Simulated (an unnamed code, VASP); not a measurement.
# One calculation of InP, two programs

```
In P
1.0
     4.21398    0.00000    0.00000
     0.00000    5.95947    0.00000
     0.00000    0.00000   22.32100
In P
4 4
Direct
  0.00000 0.83062 0.37951
  0.50000 0.39825 0.44653
  0.00000 0.89825 0.55347
  0.50000 0.33062 0.62049
  0.50000 0.62312 0.34757
  0.00000 0.14800 0.45575
  0.50000 0.64800 0.54425
  0.00000 0.12313 0.65243
```

Alike in both runs: functional PBE; k mesh 6 × 5 × 1; occupations fermi-dirac, width 0.02 eV; no spin polarisation.

The unnamed code relaxed the structure, and its values are those at the end. VASP's run is a single point on that final structure, the one shown.

```csv
,VASP,unnamed code
version,VASP 6.6.1,unnamed code
potentials or method,"VASP PAW PBE potentials, release 64 (In_d, P)","PAW with the unnamed code's default frozen-core files, scalar-relativistic"
plane-wave cutoff (eV),520,420
valence electrons in the cell,72,72
```

VASP gave:

| Quantity | Value |
| --- | --- |
| gap on the k mesh at the Fermi level (eV) | 1.22 |
| rms of the force components (eV/Å) | 0.005 |

What did the unnamed code give for the same quantities?

gap on the k mesh at the Fermi level (eV): 1.22; rms of the force components (eV/Å): 0.001.

The unnamed code's warnings: stress scf threshold loose, xc potential rough in thin density.

Run times:

|  | unnamed code | VASP |
| --- | --- | --- |
| wall time | 70 s | not given |
| run on | 3 threads | 1 core |
| processor | Arm Neoverse V2 | Intel Xeon Platinum 8259CL (Skylake/Cascade Lake) |
| launch command | `dft run input.yaml --threads 3 --pin off --max-ram 8192MiB --backend cpu --events-out ev --progress --plain --runs-dir out` | `mpirun -np 1 vasp_std > vasp.out` |

Each run was timed once on a shared host, so it is rough. The unnamed code's time covers its whole relaxation, of 6 steps. The unnamed code was a development build.
